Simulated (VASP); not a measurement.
A run of VASP 6.6.1 is set up as follows.

The input INCAR:

```
PREC = Accurate ; ENCUT = 500
EDIFF = 1E-6 ; ISMEAR = -1
SIGMA = 0.1 ; LREAL = F
LASPH = T ; NELM = 120
ALGO = Normal ; ISIF = 2
LWAVE = F ; LCHARG = T
GGA = B5 ; ALDAX = 1.0
AGGAX = 1.0 ; AGGAC = 1.0
ALDAC = 0.0 ; LELF = T
LVHAR = T ; NBANDS = 12
GGA_COMPAT = F
```

KPOINTS

```
regular mesh
0
Gamma
  14 14 12
```

Contents of POSCAR:

```
B
1.0
    2.8471062065      0.0000000000      0.0000000000
   -1.4235531033      2.4656663021      0.0000000000
    0.0000000000      0.0000000000      2.8600344845
B
3
Direct
    1.0000000000      1.0000000000      0.0000000000
    0.3333333333      0.6666666667      0.5000000000
    0.6666666667      0.3333333333      0.5000000000
```

Potentials or basis: VASP PAW PBE potentials, release 64 (B).

Command:

```sh
$ cat potpaw_PBE.64/B/POTCAR > POTCAR
$ mpirun -np 1 vasp_std > vasp.out
```

What does it give for the band gap on the k mesh?

Zero (an odd number of electrons rules out a gap without spin polarisation).

What does it give for the pressure?

8.8 GPa.

Stress tensor (GPa, compression positive):
```
10.84  0.00  0.00
 0.00 10.84  0.00
 0.00  0.00  4.68
```

Caveat: the stress differs along the axes, from 5 to 11 GPa; the PAW data sets were made with another functional, which shifts forces and pressure a little; an odd number of electrons without spin polarisation forces a metal; a magnetic or distorted state may lie lower.

The BLYP single point behind this (3 atoms in its input) took 32 s on one MPI rank of Intel Xeon 8481C. The host was shared, so the time is rough.
